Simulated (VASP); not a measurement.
Li3Au, 4 atoms in the cell. The structure is cubic, space group Fm-3m (No. 225). The conventional cell has a = 6.355 Å, b = 6.355 Å, c = 6.355 Å, α = 90.00°, β = 90.00°, γ = 90.00°. Within 3.6 Å of Li (site symmetry m-3m) lie 8 Li at 2.75 Å and 6 Au at 3.18 Å. Within 3.6 Å of Li (site symmetry -43m) lie 10 Li at 2.75 to 3.18 Å and 4 Au at 2.75 Å. Within 3.6 Å of Au (site symmetry m-3m) lie 14 Li at 2.75 to 3.18 Å. 

```yaml
Program: VASP 6.6.1
Task: single point
Functional: r2SCAN
Potentials_or_basis: VASP PAW PBE potentials, release 64 (Li_sv, Au)
Cutoff: 830 eV
k_mesh: 9 × 9 × 9
Occupations: fermi-dirac, width 0.1 eV
Spin: no spin polarisation
Dipole_correction: no
Further_INCAR_settings: ALGO = Normal; EDIFF = 1e-06; NBANDS = 18
```

Potentials or basis: VASP PAW PBE potentials, release 64 (Li_sv, Au).

Launch:

```sh
$ cat potpaw_PBE.64/Li_sv/POTCAR potpaw_PBE.64/Au/POTCAR > POTCAR
$ cp INCAR.step1 INCAR
$ mpirun -np 1 vasp_std > vasp.out
$ cp INCAR.step2 INCAR
$ mpirun -np 1 vasp_std > vasp.out
```

Hardware: 1 thread of Intel(R) Xeon(R) Platinum 8259CL CPU @ 2.50GHz (Skylake/Cascade Lake), on a shared host.

Task: Estimate the wall time of this run.

Result: It took 7.2 min on 1 thread of Intel(R) Xeon(R) Platinum 8259CL CPU @ 2.50GHz (Skylake/Cascade Lake), on a shared host, peak memory 0.32 GiB. Counts: k points 35.
